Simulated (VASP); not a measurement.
# Te3Se (Pm-3m) in VASP: further runs, part 2 of 2

VASP 6.6.1. The steps go on from the part before.

### 3 Relaxation of cell and atoms, r2SCAN

POSCAR

```
Te3Se
1.0
    4.7170021543      0.0000000000      0.0000000000
    0.0000000000      4.7170021543      0.0000000000
    0.0000000000      0.0000000000      4.7170021543
Te Se
3 1
Direct
    0.0000000000      0.5000000000      0.5000000000
    0.5000000000      0.0000000000      0.5000000000
    0.5000000000      0.5000000000      0.0000000000
    0.0000000000      0.0000000000      0.0000000000
```

INCAR.step1

```
PREC = Accurate ; ENCUT = 550
ISMEAR = 0 ; SIGMA = 0.1
LREAL = F ; LASPH = T
NELM = 120 ; GGA = PE
ALGO = Normal ; EDIFF = 1E-5
LWAVE = T ; LCHARG = F
GGA_COMPAT = F ; IBRION = 2
ISIF = 3 ; EDIFFG = -0.005
NELMIN = 4 ; NSW = 100
```

INCAR.step2

```
PREC = Accurate ; ENCUT = 550
EDIFF = 1E-7 ; ISMEAR = 0
SIGMA = 0.1 ; LREAL = F
LASPH = T ; NELM = 120
ALGO = Normal ; ISIF = 3
LWAVE = F ; LCHARG = F
METAGGA = R2SCAN ; LMIXTAU = T
IBRION = 2 ; NSW = 100
EDIFFG = -0.01 ; ISTART = 1
GGA_COMPAT = F ; NELMIN = 4
```

KPOINTS

```
Automatic mesh
0
Gamma
  10 10 10
```

Potentials or basis: VASP PAW PBE potentials, release 64 (Te, Se).

On the command line:

```
cat potpaw_PBE.64/Te/POTCAR potpaw_PBE.64/Se/POTCAR > POTCAR
cp INCAR.step1 INCAR
mpirun -np 1 vasp_std > vasp.out
cp INCAR.step2 INCAR
mpirun -np 1 vasp_std > vasp.out
```

OUTCAR:

```text
PREC = Accurate
   ENCUT = 550
   EDIFF = 1E-7
   ISMEAR = 0
   LREAL = F
   LASPH = T
   NELM = 120
   ISIF = 3
   METAGGA = R2SCAN
   IBRION = 2
   NSW = 100
   EDIFFG = -0.01
   ISTART = 1
   NELMIN = 4

 ion  position               nearest neighbor table
   1  0.000  0.500  0.500-   2 3.34   3 3.34   3 3.34   2 3.34   2 3.34   3 3.34   3 3.34   2 3.34

   2  0.500  0.000  0.500-   1 3.34   3 3.34   3 3.34   1 3.34   3 3.34   3 3.34   1 3.34   1 3.34

   3  0.500  0.500  0.000-   1 3.34   2 3.34   1 3.34   2 3.34   2 3.34   2 3.34   1 3.34   1 3.34

   4  0.000  0.000  0.000-

  LATTYP: Found a simple cubic cell.
 ALAT       =     4.7170021543

  Lattice vectors:

 A1 = (   4.7170021543,   0.0000000000,   0.0000000000)
 A2 = (   0.0000000000,   4.7170021543,   0.0000000000)
 A3 = (   0.0000000000,   0.0000000000,   4.7170021543)

Analysis of symmetry for initial positions (statically):
=====================================================================
 Subroutine PRICEL returns:
 Original cell was already a primitive cell.

 Routine SETGRP: Setting up the symmetry group for a
 simple cubic supercell.

 Subroutine GETGRP returns: Found 48 space group operations
 (whereof 48 operations were pure point group operations)
 out of a pool of 48 trial point group operations.

The static configuration has the point symmetry O_h .

Analysis of symmetry for dynamics (positions and initial velocities):
=====================================================================
 Subroutine PRICEL returns:
 Original cell was already a primitive cell.

 Routine SETGRP: Setting up the symmetry group for a
 simple cubic supercell.

 Subroutine GETGRP returns: Found 48 space group operations
 (whereof 48 operations were pure point group operations)
 out of a pool of 48 trial point group operations.

The dynamic configuration has the point symmetry O_h .

 Subroutine INISYM returns: Found 48 space group operations
 (whereof 48 operations are pure point group operations),
 and found     1 'primitive' translations

----------------------------------------------------------------------------------------

                                     Primitive cell

  volume of cell :     104.9538

  direct lattice vectors                    reciprocal lattice vectors
     4.717002154  0.000000000  0.000000000     0.211999055  0.000000000  0.000000000
     0.000000000  4.717002154  0.000000000     0.000000000  0.211999055  0.000000000
     0.000000000  0.000000000  4.717002154     0.000000000  0.000000000  0.211999055

  length of vectors
     4.717002154  4.717002154  4.717002154     0.211999055  0.211999055  0.211999055

  position of ions in fractional coordinates (direct lattice)
     0.000000000  0.500000000  0.500000000
[... 116 lines left out ...]
  energy-cutoff  :      550.00
  volume of cell :      104.95
 maximum number of plane-waves:      3112
   NGX = 19   NGY = 19   NGZ = 19

--------------------------------------- Ionic step        1  -------------------------------------------

 number of electron      23.9999997 magnetization

 Free energy of the ion-electron system (eV)
  ---------------------------------------------------
  ext. energy  EPLUGINS =         0.00000000
  ---------------------------------------------------
  free energy    TOTEN  =       -88.17251084 eV

  energy without entropy =      -88.15940489  energy(sigma->0) =      -88.16595787

------------------------ aborting loop because EDIFF is reached ----------------------------------------

  FORCE on cell =-STRESS in cart. coord.  units (eV):
  Direction    XX          YY          ZZ          XY          YZ          ZX
  --------------------------------------------------------------------------------------
  -------------------------------------------------------------------------------------
  Total       -0.0707462     -0.0707462     -0.0707462      0.0000000      0.0000000     -0.0000000
  in kB       -1.0799800     -1.0799800     -1.0799800      0.0000000      0.0000000     -0.0000000
  external PRESSURE =      -1.0799800 kB  Pullay stress =       0.0000000 kB

 VOLUME and BASIS-vectors are now :
 -----------------------------------------------------------------------------
  energy-cutoff  :      550.00
  volume of cell :      104.95
      direct lattice vectors                 reciprocal lattice vectors
     4.717002154  0.000000000  0.000000000     0.211999055  0.000000000  0.000000000
     0.000000000  4.717002154  0.000000000     0.000000000  0.211999055  0.000000000
     0.000000000  0.000000000  4.717002154     0.000000000  0.000000000  0.211999055

 POSITION                                       TOTAL-FORCE (eV/Angst)
 -----------------------------------------------------------------------------------
      0.00000      2.35850      2.35850         0.000000      0.000000      0.000000
      2.35850      0.00000      2.35850         0.000000      0.000000      0.000000
      2.35850      2.35850      0.00000         0.000000      0.000000      0.000000
      0.00000      0.00000      0.00000         0.000000      0.000000      0.000000
 -----------------------------------------------------------------------------------
    total drift:                               -0.000000      0.000000      0.000000

  FREE ENERGIE OF THE ION-ELECTRON SYSTEM (eV)
  ---------------------------------------------------
  free  energy   TOTEN  =       -88.1725108440 eV

  energy  without entropy=      -88.1594048904  energy(sigma->0) =      -88.16595787

--------------------------------------- Ionic step        2  -------------------------------------------

 number of electron      23.9999997 magnetization

 Free energy of the ion-electron system (eV)
  ---------------------------------------------------
  ext. energy  EPLUGINS =         0.00000000
  ---------------------------------------------------
  free energy    TOTEN  =       -88.17257283 eV

  energy without entropy =      -88.15954904  energy(sigma->0) =      -88.16606094

 E-fermi :   7.2672     XC(G=0): -10.7283

 val. band max:        7.2399454844   @ k =   0.3000   0.2000   0.0000
 cond. band min:       7.2690691374   @ k =   0.5000   0.5000   0.3000
 fundamental gap:      0.0291236530
 Fermi energy:         7.2672181809

 k-point     1 :       0.0000    0.0000    0.0000
  band No.  band energies     occupation
      1      -7.7430      2.00000
      2      -4.4151      2.00000
      3      -2.7331      2.00000
      4      -2.7331      2.00000
      5       1.6276      2.00000
      6       1.6276      2.00000
[... 433 lines left out ...]
      3      -3.6478      2.00000
      4      -2.8868      2.00000
      5       2.3190      2.00000
      6       2.4997      2.00000
[... 8 lines left out ...]
     15       9.3296      0.00000
     16       9.6651      0.00000

 [... further k-points ...]

------------------------ aborting loop because EDIFF is reached ----------------------------------------

  FORCE on cell =-STRESS in cart. coord.  units (eV):
  Direction    XX          YY          ZZ          XY          YZ          ZX
  --------------------------------------------------------------------------------------
  -------------------------------------------------------------------------------------
  Total        0.0262494      0.0262494      0.0262494     -0.0000000      0.0000000     -0.0000000
  in kB        0.4017394      0.4017394      0.4017394     -0.0000000      0.0000000     -0.0000000
  external PRESSURE =       0.4017394 kB  Pullay stress =       0.0000000 kB

 VOLUME and BASIS-vectors are now :
 -----------------------------------------------------------------------------
  energy-cutoff  :      550.00
  volume of cell :      104.69
      direct lattice vectors                 reciprocal lattice vectors
     4.712977388  0.000000000 -0.000000000     0.212180097  0.000000000 -0.000000000
     0.000000000  4.712977388  0.000000000    -0.000000000  0.212180097 -0.000000000
     0.000000000  0.000000000  4.712977388     0.000000000 -0.000000000  0.212180097

 POSITION                                       TOTAL-FORCE (eV/Angst)
 -----------------------------------------------------------------------------------
      0.00000      2.35649      2.35649        -0.000000     -0.000000      0.000000
      2.35649      0.00000      2.35649        -0.000000     -0.000000      0.000000
      2.35649      2.35649     -0.00000         0.000000      0.000000      0.000000
      0.00000      0.00000      0.00000         0.000000     -0.000000      0.000000
 -----------------------------------------------------------------------------------
    total drift:                               -0.000000      0.000000      0.000000

  FREE ENERGIE OF THE ION-ELECTRON SYSTEM (eV)
  ---------------------------------------------------
  free  energy   TOTEN  =       -88.1725728302 eV

  energy  without entropy=      -88.1595490407  energy(sigma->0) =      -88.16606094

 reached required accuracy - stopping structural energy minimisation
```

Run time: 8.3 min. Hardware: 1 thread of Oxide Virtual Turin-like, shared host; peak memory 0.26 GiB.

Results:

- Free energy: -88.1726 eV
- Relaxed volume: 26.17 Å³/atom
- Relaxed cell: a = 4.713 Å, b = 4.713 Å, c = 4.713 Å, α = 90.00°, β = 90.00°, γ = 90.00°
- Space group after relaxing (to 0.1 Å): Pm-3m (No. 221)
- Energy gained by relaxing: 0.0 meV/atom
- Ionic steps: 2
- Pressure after relaxing: 0.0 GPa
- Band gap on the k mesh: zero (bands 12 and 13 overlap by 2.79 eV)

Final structure:
```cif
data_structure
_symmetry_space_group_name_H-M 'P 1'
_symmetry_Int_Tables_number 1
_cell_length_a 4.7130
_cell_length_b 4.7130
_cell_length_c 4.7130
_cell_angle_alpha 90.000
_cell_angle_beta 90.000
_cell_angle_gamma 90.000
_cell_volume 104.69
loop_
_atom_site_label
_atom_site_type_symbol
_atom_site_fract_x
_atom_site_fract_y
_atom_site_fract_z
_atom_site_occupancy
Te1 Te 0.00000 0.50000 0.50000 1
Te2 Te 0.50000 0.00000 0.50000 1
Te3 Te 0.50000 0.50000 0.00000 1
Se1 Se 0.00000 0.00000 0.00000 1
```

Caveat: the PAW data sets were made with another functional, which shifts forces and pressure a little; spin-orbit coupling is left out, which moves the levels of the heavy elements.

The gap in the log of VASP goes by the Fermi energy; the results here count the filled bands.